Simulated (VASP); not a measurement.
# KTaO3 (Pm-3m) in VASP: a series of runs, part 2 of 2

VASP 6.6.1. The steps go on from the part before.

## 3. Electric field gradients, PBEsol

Input file INCAR:

```
SYSTEM = KTaO3
  PREC = Accurate
  ENCUT = 520
  EDIFF = 1E-8
  ISMEAR = -1
  SIGMA = 0.02
  LREAL = .FALSE.
  LASPH = .TRUE.
  NELM = 120
  ALGO = Normal
  ISIF = 2
  LWAVE = .FALSE.
  LCHARG = .FALSE.
  GGA = PS
  LEFG = .TRUE.
  NBANDS = 27
  GGA_COMPAT = .FALSE.
```

Input file KPOINTS:

```
regular mesh
0
G
  4 4 4
  0 0 0
```

Input file POSCAR:

```
KTaO3
1.0
    3.9883000000      0.0000000000      0.0000000000
    0.0000000000      3.9883000000      0.0000000000
    0.0000000000      0.0000000000      3.9883000000
K Ta O
1 1 3
Direct
    0.5000000000      0.5000000000      0.5000000000
    0.0000000000      0.0000000000      0.0000000000
    0.5000000000      0.0000000000      0.0000000000
    0.0000000000      0.5000000000      0.0000000000
    0.0000000000      0.0000000000      0.5000000000
```

Potentials or basis: VASP PAW PBE potentials, release 64 (K_sv, Ta_pv, O).

Command:

```
> cat potpaw_PBE.64/K_sv/POTCAR potpaw_PBE.64/Ta_pv/POTCAR potpaw_PBE.64/O/POTCAR > POTCAR
> mpirun -np 1 vasp_std > vasp.out
```

OUTCAR:

```text
SYSTEM = KTaO3
   PREC = Accurate
   ENCUT = 520
   EDIFF = 1E-8
   ISMEAR = -1
   LREAL = .FALSE.
   LASPH = .TRUE.
   NELM = 120
   ISIF = 2
   GGA = PS

 ion  position               nearest neighbor table
   1  0.500  0.500  0.500-   3 2.82   4 2.82   5 2.82   3 2.82   4 2.82   3 2.82   5 2.82   3 2.82
                             4 2.82   5 2.82   4 2.82   5 2.82   2 3.45   2 3.45   2 3.45   2 3.45
   2  0.000  0.000  0.000-   3 1.99   4 1.99   5 1.99   5 1.99   4 1.99   3 1.99   1 3.45   1 3.45
                             1 3.45   1 3.45   1 3.45   1 3.45   1 3.45   1 3.45
   3  0.500  0.000  0.000-   2 1.99   2 1.99   1 2.82   1 2.82   1 2.82   1 2.82
   4  0.000  0.500  0.000-   2 1.99   2 1.99   1 2.82   1 2.82   1 2.82   1 2.82
   5  0.000  0.000  0.500-   2 1.99   2 1.99   1 2.82   1 2.82   1 2.82   1 2.82

  LATTYP: Found a simple cubic cell.
 ALAT       =     3.9883000000

  Lattice vectors:

 A1 = (   3.9883000000,   0.0000000000,   0.0000000000)
 A2 = (   0.0000000000,   3.9883000000,   0.0000000000)
 A3 = (   0.0000000000,   0.0000000000,   3.9883000000)

Analysis of symmetry for initial positions (statically):
=====================================================================
 Subroutine PRICEL returns:
 Original cell was already a primitive cell.

 Routine SETGRP: Setting up the symmetry group for a
 simple cubic supercell.

 Subroutine GETGRP returns: Found 48 space group operations
 (whereof 48 operations were pure point group operations)
 out of a pool of 48 trial point group operations.

The static configuration has the point symmetry O_h .

Analysis of symmetry for dynamics (positions and initial velocities):
=====================================================================
 Subroutine PRICEL returns:
 Original cell was already a primitive cell.

 Routine SETGRP: Setting up the symmetry group for a
 simple cubic supercell.

 Subroutine GETGRP returns: Found 48 space group operations
 (whereof 48 operations were pure point group operations)
 out of a pool of 48 trial point group operations.

The dynamic configuration has the point symmetry O_h .

 Subroutine INISYM returns: Found 48 space group operations
 (whereof 48 operations are pure point group operations),
 and found     1 'primitive' translations

----------------------------------------------------------------------------------------

                                     Primitive cell

  volume of cell :      63.4400

  direct lattice vectors                    reciprocal lattice vectors
     3.988300000  0.000000000  0.000000000     0.250733395  0.000000000  0.000000000
     0.000000000  3.988300000  0.000000000     0.000000000  0.250733395  0.000000000
     0.000000000  0.000000000  3.988300000     0.000000000  0.000000000  0.250733395

  length of vectors
     3.988300000  3.988300000  3.988300000     0.250733395  0.250733395  0.250733395

  position of ions in fractional coordinates (direct lattice)
     0.500000000  0.500000000  0.500000000
     0.000000000  0.000000000  0.000000000
     0.500000000  0.000000000  0.000000000
     0.000000000  0.500000000  0.000000000
     0.000000000  0.000000000  0.500000000

[... 85 lines left out ...]
  volume/ion in A,a.u.               =      12.69        85.62
  Fermi-wavevector in a.u.,A,eV,Ry     =   1.380008  2.607837 25.911228  1.904422
  Thomas-Fermi vector in A             =   2.504925
   LORBIT       =      0    0 simple, 1 ext, 2 COOP (PROOUT), +10 PAW based schemes
   GGA     = PS    functional components
   LHFCALC =     F    Hartree Fock is set to
   AEXX    =    0.0000 exact exchange contribution
   IVDW    =     0    specifies the selected vdW correction
   LEPSILON=     F    determine dielectric tensor
   LRPA    =     F    only Hartree local field effects (RPA)
 non-spin polarized calculation
  energy-cutoff  :      520.00
  volume of cell :       63.44
 maximum number of plane-waves:      1743
 NGX is ok and might be reduce to    30

 number of electron      37.9999976 magnetization

 Free energy of the ion-electron system (eV)
  ---------------------------------------------------
  ext. energy  EPLUGINS =         0.00000000
  ---------------------------------------------------
  free energy    TOTEN  =       -42.89451291 eV

  energy without entropy =      -42.89451291  energy(sigma->0) =      -42.89451291

 E-fermi :   2.2461     XC(G=0): -11.1394

 val. band max:        1.6697745173   @ k =   0.5000   0.5000   0.5000
 cond. band min:       3.7362801510   @ k =   0.0000   0.0000   0.0000
 fundamental gap:      2.0665056337
 Fermi energy:         2.2460755344

 k-point     1 :       0.0000    0.0000    0.0000
  band No.  band energies     occupation
      1     -32.4213      2.00000
      2     -32.4213      2.00000
      3     -32.4213      2.00000
      4     -25.4524      2.00000
      5     -15.8170      2.00000
      6     -15.0898      2.00000
[... 289 lines left out ...]
     26      12.3188      0.00000
     27      13.8592      0.00000

------------------------ aborting loop because EDIFF is reached ----------------------------------------

  FORCE on cell =-STRESS in cart. coord.  units (eV):
  Direction    XX          YY          ZZ          XY          YZ          ZX
  --------------------------------------------------------------------------------------
  -------------------------------------------------------------------------------------
  Total        0.1278384      0.1278384      0.1278384      0.0000000      0.0000000     -0.0000000
  in kB        3.2285580      3.2285580      3.2285580      0.0000000      0.0000000     -0.0000000
  external PRESSURE =       3.2285580 kB  Pullay stress =       0.0000000 kB

 VOLUME and BASIS-vectors are now :
 -----------------------------------------------------------------------------
  energy-cutoff  :      520.00
  volume of cell :       63.44
      direct lattice vectors                 reciprocal lattice vectors
     3.988300000  0.000000000  0.000000000     0.250733395  0.000000000  0.000000000
     0.000000000  3.988300000  0.000000000     0.000000000  0.250733395  0.000000000
     0.000000000  0.000000000  3.988300000     0.000000000  0.000000000  0.250733395

 POSITION                                       TOTAL-FORCE (eV/Angst)
 -----------------------------------------------------------------------------------
      1.99415      1.99415      1.99415         0.000000      0.000000      0.000000
      0.00000      0.00000      0.00000         0.000000      0.000000      0.000000
      1.99415      0.00000      0.00000         0.000000      0.000000      0.000000
      0.00000      1.99415      0.00000         0.000000      0.000000      0.000000
      0.00000      0.00000      1.99415         0.000000      0.000000      0.000000
 -----------------------------------------------------------------------------------
    total drift:                                0.000000     -0.000000      0.000000

  FREE ENERGIE OF THE ION-ELECTRON SYSTEM (eV)
  ---------------------------------------------------
  free  energy   TOTEN  =       -42.8945129071 eV

  energy  without entropy=      -42.8945129071  energy(sigma->0) =      -42.89451291

 Electric field gradients (V/A^2)
---------------------------------------------------------------------
 ion       V_xx      V_yy      V_zz      V_xy      V_xz      V_yz
---------------------------------------------------------------------
   1       0.000     0.000    -0.000     0.000     0.000    -0.000
   2       0.000    -0.000     0.000     0.000    -0.000    -0.000
   3      17.056    -8.528    -8.528     0.000     0.000     0.000
   4      -8.528    17.056    -8.528    -0.000     0.000    -0.000
   5      -8.528    -8.528    17.056    -0.000    -0.000    -0.000
---------------------------------------------------------------------

 Electric field gradients after diagonalization (V/A^2)
 (convention: |V_zz| > |V_xx| > |V_yy|)
----------------------------------------------------------------------
 ion       V_xx      V_yy      V_zz     asymmetry (V_yy - V_xx)/ V_zz
----------------------------------------------------------------------
   1       0.000    -0.000     0.000      -1.059
   2       0.000    -0.000     0.000      -1.208
   3      -8.528    -8.528    17.056       0.000
   4      -8.528    -8.528    17.056       0.000
   5      -8.528    -8.528    17.056       0.000
----------------------------------------------------------------------

           NMR quadrupolar parameters

 Cq : quadrupolar parameter    Cq=e*Q*V_zz/h
 eta: asymmetry parameters     (V_yy - V_xx)/ V_zz
 Q  : nuclear electric quadrupole moment in mb (millibarn)
----------------------------------------------------------------------
 ion       Cq(MHz)       eta       Q (mb)
----------------------------------------------------------------------
   1       0.000      -1.059       1.000
   2       0.000      -1.208       1.000
   3       0.041       0.000       1.000
   4       0.041       0.000       1.000
   5       0.041       0.000       1.000
----------------------------------------------------------------------
```

OSZICAR:

```text
N       E                     dE             d eps       ncg     rms          rms(c)
DAV:   1     0.314008092428E+03    0.31401E+03   -0.20533E+04   540   0.140E+03
DAV:   2    -0.319752032786E+02   -0.34598E+03   -0.33717E+03   637   0.403E+02
DAV:   3    -0.499776008096E+02   -0.18002E+02   -0.17912E+02   757   0.887E+01
DAV:   4    -0.507266161394E+02   -0.74902E+00   -0.74775E+00   925   0.109E+01
DAV:   5    -0.507295828784E+02   -0.29667E-02   -0.29666E-02   690   0.719E-01    0.339E+01
DAV:   6    -0.431652608913E+02    0.75643E+01   -0.30909E+01   659   0.377E+01    0.133E+01
DAV:   7    -0.429817364711E+02    0.18352E+00   -0.18611E+00   692   0.833E+00    0.937E+00
DAV:   8    -0.429163274108E+02    0.65409E-01   -0.40481E-01   624   0.526E+00    0.301E+00
DAV:   9    -0.428966334063E+02    0.19694E-01   -0.34915E-02   636   0.148E+00    0.512E-01
DAV:  10    -0.428945819393E+02    0.20515E-02   -0.15482E-02   713   0.809E-01    0.985E-02
DAV:  11    -0.428944925732E+02    0.89366E-04   -0.11788E-03   698   0.214E-01    0.295E-02
DAV:  12    -0.428945110669E+02   -0.18494E-04   -0.38135E-05   662   0.524E-02    0.775E-03
DAV:  13    -0.428945130313E+02   -0.19643E-05   -0.58076E-06   743   0.190E-02    0.424E-03
DAV:  14    -0.428945129834E+02    0.47817E-07   -0.85699E-07   737   0.550E-03    0.435E-03
DAV:  15    -0.428945129159E+02    0.67521E-07   -0.12247E-07   679   0.290E-03    0.348E-04
DAV:  16    -0.428945129040E+02    0.11955E-07   -0.12119E-08   503   0.734E-04    0.573E-05
DAV:  17    -0.428945129071E+02   -0.30905E-08   -0.45340E-10   342   0.161E-04
   1 F= -.42894513E+02 E0= -.42894513E+02  d E =-.320652E-13
```

Run time: 46 s. Hardware: 1 thread of Intel Xeon 8259CL, shared host; peak memory 0.17 GiB.

Results:

```yaml
Free_energy: -42.8945 eV
Pressure: 0.3 GPa
Band_gap_on_the_k_mesh: 2.07 eV (least direct gap 2.69 eV)
Largest_electric_field_gradient_by_atom: K +0.0; Ta +0.0; O +17.1 V/Å²
```

Levels at points of the mesh, in eV from the valence-band top:
| k point | band 17 | band 18 | band 19 | band 20 | band 21 | band 22 |
| --- | --- | --- | --- | --- | --- | --- |
| (0.00, 0.00, 0.00) | -0.62 | -0.62 | -0.62 | 2.07 | 2.07 | 2.07 |
| (0.50, 0.00, 0.00) | -1.55 | -0.85 | -0.85 | 2.23 | 4.97 | 4.97 |
| (0.50, 0.50, 0.00) | -1.45 | -1.45 | -0.04 | 5.01 | 5.01 | 6.29 |
| (0.50, 0.50, 0.50) | 0.00 | 0.00 | 0.00 | 6.43 | 6.43 | 6.43 |

Electric field gradients, principal values (V/Å²):
| atom | least | middle | greatest (by size) |
| --- | --- | --- | --- |
| 1 K | 0.000 | 0.000 | 0.000 |
| 2 Ta | 0.000 | 0.000 | 0.000 |
| 3 O | -8.528 | -8.528 | 17.056 |
| 4 O | -8.528 | -8.528 | 17.056 |
| 5 O | -8.528 | -8.528 | 17.056 |

Caveat: without QUAD_EFG the Cq values of the log hold for a quadrupole moment of 1 mb, not for the nuclei; the PAW data sets were made with another functional, which shifts forces and pressure a little; spin-orbit coupling is left out, which moves the levels of the heavy elements.

## 4. Electric field gradients, PBEsol

Input file INCAR:

```
ALGO = Normal
EDIFF = 1E-8
ENCUT = 520
GGA = PS
GGA_COMPAT = False
ISIF = 2
ISMEAR = -1
LASPH = True
LCHARG = False
LEFG = True
LREAL = False
LWAVE = False
NBANDS = 27
NELM = 120
PREC = Accurate
SIGMA = 0.02
```

Input file KPOINTS:

```
k-points
0
Gamma
  6 6 6
```

POSCAR is that of step 3.

Potentials or basis: VASP PAW PBE potentials, release 64 (K_sv, Ta_pv, O).

Command:

```
> cat potpaw_PBE.64/K_sv/POTCAR potpaw_PBE.64/Ta_pv/POTCAR potpaw_PBE.64/O/POTCAR > POTCAR
> mpirun -np 1 vasp_std > vasp.out
```

OUTCAR:

```text
EDIFF = 1E-8
   ENCUT = 520
   GGA = PS
   ISIF = 2
   ISMEAR = -1
   LASPH = True
   LREAL = False
   NELM = 120
   PREC = Accurate

 ion  position               nearest neighbor table
   1  0.500  0.500  0.500-   3 2.82   4 2.82   5 2.82   3 2.82   4 2.82   3 2.82   5 2.82   3 2.82
                             4 2.82   5 2.82   4 2.82   5 2.82   2 3.45   2 3.45   2 3.45   2 3.45
   2  0.000  0.000  0.000-   3 1.99   4 1.99   5 1.99   5 1.99   4 1.99   3 1.99   1 3.45   1 3.45
                             1 3.45   1 3.45   1 3.45   1 3.45   1 3.45   1 3.45
   3  0.500  0.000  0.000-   2 1.99   2 1.99   1 2.82   1 2.82   1 2.82   1 2.82
   4  0.000  0.500  0.000-   2 1.99   2 1.99   1 2.82   1 2.82   1 2.82   1 2.82
   5  0.000  0.000  0.500-   2 1.99   2 1.99   1 2.82   1 2.82   1 2.82   1 2.82

  LATTYP: Found a simple cubic cell.
 ALAT       =     3.9883000000

  Lattice vectors:

 A1 = (   3.9883000000,   0.0000000000,   0.0000000000)
 A2 = (   0.0000000000,   3.9883000000,   0.0000000000)
 A3 = (   0.0000000000,   0.0000000000,   3.9883000000)

Analysis of symmetry for initial positions (statically):
=====================================================================
 Subroutine PRICEL returns:
 Original cell was already a primitive cell.

 Routine SETGRP: Setting up the symmetry group for a
 simple cubic supercell.

 Subroutine GETGRP returns: Found 48 space group operations
 (whereof 48 operations were pure point group operations)
 out of a pool of 48 trial point group operations.

The static configuration has the point symmetry O_h .

Analysis of symmetry for dynamics (positions and initial velocities):
=====================================================================
 Subroutine PRICEL returns:
 Original cell was already a primitive cell.

[... 769 lines left out ...]
  Total        0.1121925      0.1121925      0.1121925     -0.0000000      0.0000000     -0.0000000
  in kB        2.8334207      2.8334207      2.8334207     -0.0000000      0.0000000     -0.0000000
  external PRESSURE =       2.8334207 kB  Pullay stress =       0.0000000 kB

 VOLUME and BASIS-vectors are now :
 -----------------------------------------------------------------------------
  energy-cutoff  :      520.00
  volume of cell :       63.44
      direct lattice vectors                 reciprocal lattice vectors
     3.988300000  0.000000000  0.000000000     0.250733395  0.000000000  0.000000000
     0.000000000  3.988300000  0.000000000     0.000000000  0.250733395  0.000000000
     0.000000000  0.000000000  3.988300000     0.000000000  0.000000000  0.250733395

 POSITION                                       TOTAL-FORCE (eV/Angst)
 -----------------------------------------------------------------------------------
      1.99415      1.99415      1.99415         0.000000      0.000000      0.000000
      0.00000      0.00000      0.00000         0.000000      0.000000      0.000000
      1.99415      0.00000      0.00000         0.000000      0.000000      0.000000
      0.00000      1.99415      0.00000         0.000000      0.000000      0.000000
      0.00000      0.00000      1.99415         0.000000      0.000000      0.000000
 -----------------------------------------------------------------------------------
    total drift:                                0.000000     -0.000000      0.000000

  FREE ENERGIE OF THE ION-ELECTRON SYSTEM (eV)
  ---------------------------------------------------
  free  energy   TOTEN  =       -42.9201476913 eV

  energy  without entropy=      -42.9201476913  energy(sigma->0) =      -42.92014769

 Electric field gradients (V/A^2)
---------------------------------------------------------------------
 ion       V_xx      V_yy      V_zz      V_xy      V_xz      V_yz
---------------------------------------------------------------------
   1      -0.000    -0.000    -0.000    -0.000     0.000    -0.000
   2      -0.000    -0.000     0.000    -0.000     0.000     0.000
   3      17.978    -8.989    -8.989    -0.000     0.000     0.000
   4      -8.989    17.978    -8.989    -0.000     0.000    -0.000
   5      -8.989    -8.989    17.978    -0.000     0.000    -0.000
---------------------------------------------------------------------

 Electric field gradients after diagonalization (V/A^2)
 (convention: |V_zz| > |V_xx| > |V_yy|)
----------------------------------------------------------------------
 ion       V_xx      V_yy      V_zz     asymmetry (V_yy - V_xx)/ V_zz
----------------------------------------------------------------------
   1      -0.000    -0.000    -0.000      -0.047
   2      -0.000    -0.000     0.000       0.166
   3      -8.989    -8.989    17.978       0.000
   4      -8.989    -8.989    17.978       0.000
   5      -8.989    -8.989    17.978       0.000
----------------------------------------------------------------------

           NMR quadrupolar parameters

 Cq : quadrupolar parameter    Cq=e*Q*V_zz/h
 eta: asymmetry parameters     (V_yy - V_xx)/ V_zz
 Q  : nuclear electric quadrupole moment in mb (millibarn)
----------------------------------------------------------------------
 ion       Cq(MHz)       eta       Q (mb)
----------------------------------------------------------------------
   1      -0.000      -0.047       1.000
   2       0.000       0.166       1.000
   3       0.043       0.000       1.000
   4       0.043       0.000       1.000
   5       0.043       0.000       1.000
----------------------------------------------------------------------
```

Run time: 80 s. Hardware: 1 thread of Intel Xeon 8259CL, shared host; peak memory 0.19 GiB.

What came out:

```yaml
Free_energy: -42.9201 eV
Pressure: 0.3 GPa
Band_gap_on_the_k_mesh: 2.08 eV (least direct gap 2.71 eV)
Largest_electric_field_gradient_by_atom: K -0.0; Ta -0.0; O +18.0 V/Å²
```

Electric field gradients, principal values (V/Å²):
```
atom   least  middle  greatest (by size)
 1 K   0.000   0.000               0.000
2 Ta   0.000   0.000               0.000
 3 O  -8.989  -8.989              17.978
 4 O  -8.989  -8.989              17.978
 5 O  -8.989  -8.989              17.978
```

Caveat: without QUAD_EFG the Cq values of the log hold for a quadrupole moment of 1 mb, not for the nuclei; the PAW data sets were made with another functional, which shifts forces and pressure a little; spin-orbit coupling is left out, which moves the levels of the heavy elements.

## 5. The runs side by side

| k mesh | gap on the mesh (eV) | pressure (GPa) |
| --- | --- | --- |
| 3 × 3 × 3 | 2.30 | 0.6 |
| 4 × 4 × 4 | 2.07 | 0.3 |
| 6 × 6 × 6 | 2.08 | 0.3 |

Alike in all rows: task electric field gradients; level PBEsol; potentials or basis VASP PAW PBE potentials, release 64 (K_sv, Ta_pv, O); no spin polarisation; cell as given; cutoff (eV) 520; smearing fermi-dirac 0.02 eV.

Caveats: some runs use coarse meshes; the PAW data sets were made with another functional, which shifts forces and pressure a little; spin-orbit coupling is left out, which moves the levels of the heavy elements; an odd mesh through Γ misses points on the zone boundary, where band edges can lie (at least some runs).

Total energies depend on the potentials used, so only differences within one code and one set of settings carry meaning.
